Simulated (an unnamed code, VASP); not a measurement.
Two plane-wave programs on SnO

File INCAR:

```
SYSTEM = SnO
  PREC = Accurate
  ENCUT = 520
  EDIFF = 1E-7
  ISMEAR = -1
  SIGMA = 0.05
  LREAL = .False.
  LASPH = .True.
  NELM = 150
  ALGO = Normal
  ISIF = 2
  LWAVE = .False.
  LCHARG = .False.
  MAGMOM = 0 0 0 0 0 0 0 0 0 0 0 0
  LORBIT = 11
  LSORBIT = .True.
  GGA_COMPAT = .False.
  LORBMOM = .True.
  GGA = PE
  NBANDS = 54
```

File KPOINTS:

```
Automatic mesh
0
Gamma
  7 7 6
  0 0 0
```

File POSCAR:

```
SnO
1.0
    3.7358428604      0.0000000000      0.0000000000
    0.0000000000      3.7358428604      0.0000000000
    0.0000000000      0.0000000000      4.7871523832
Sn O
2 2
Direct
    0.5000000000      0.0000000000      0.7646261400
    0.0000000000      0.5000000000      0.2353738600
    0.0000000000      0.0000000000      0.0000000000
    0.5000000000      0.5000000000      0.0000000000
```

input.yaml

```yaml
crystal:
  lattice:
    - [3.7358428604, 0.0, 0.0]
    - [0.0, 3.7358428604, 0.0]
    - [0.0, 0.0, 4.7871523832]
  atoms:
    - { symbol: Sn, position: [0.5, 0.0, 0.76462614] }
    - { symbol: Sn, position: [0.0, 0.5, 0.23537386] }
    - { symbol: O, position: [0.0, 0.0, 0.0] }
    - { symbol: O, position: [0.5, 0.5, 0.0] }
hamiltonian:
  xc: pbe
  pseudopotentials: { kind: paw_fr }
magnetization:
  noncollinear: true
  spin_orbit: true
kpoints:
  mp_grid: { grid: [7, 7, 6] }
scf:
  occupations: { method: fermi_dirac, width: 0.05 }
output:
  forces: true
  stress: true
  eigenvalues: true
```

Alike in both runs: task single point; functional PBE; k mesh 7 × 7 × 6; occupations fermi-dirac, width 0.05 eV; non-collinear spin, spin-orbit coupling.

|  | VASP | unnamed code |
| --- | --- | --- |
| version | VASP 6.6.1 | unnamed code |
| potentials or method | VASP PAW PBE potentials, release 64 (Sn_d, O) | unnamed-code PAW |
| plane-wave cutoff (eV) | 520 | 420 |
| valence electrons in the cell | 40 | 40 |

VASP gave:

| Item | Value |
| --- | --- |
| pressure (GPa) | 10.9 |
| traceless stress, the component that is largest in VASP (GPa) | -1.77 |
| rms of the force components (eV/Å) | 0.582 |

Question: What did the unnamed code give for the same quantities?

Answer: Pressure (GPa): 10.6; traceless stress, the component that is largest in VASP (GPa): -1.77; rms of the force components (eV/Å): 0.540.

Atom by atom the forces differ by 0.042 eV/Å (rms over components).

Noted on the unnamed code's run: odd divisions of the mesh miss points on the zone boundary, where band edges often lie, so the gap on the mesh can be too wide.

How long it took:

|  | VASP | unnamed code |
| --- | --- | --- |
| wall time | not given | 29 s |
| run on | 1 core | 2 threads |
| processor | AMD EPYC 7R13 | AMD EPYC (Zen 3) |
| launch command | `mpirun -np 1 vasp_ncl > vasp.out` | `dft run input.yaml --threads 2 --pin off --max-ram 5120MiB --backend cpu --events-out ev --progress --plain --runs-dir out` |

Each run was timed once on a host shared with other jobs, which can slow it. A time includes anything else that the run computed. The unnamed code was a development build.
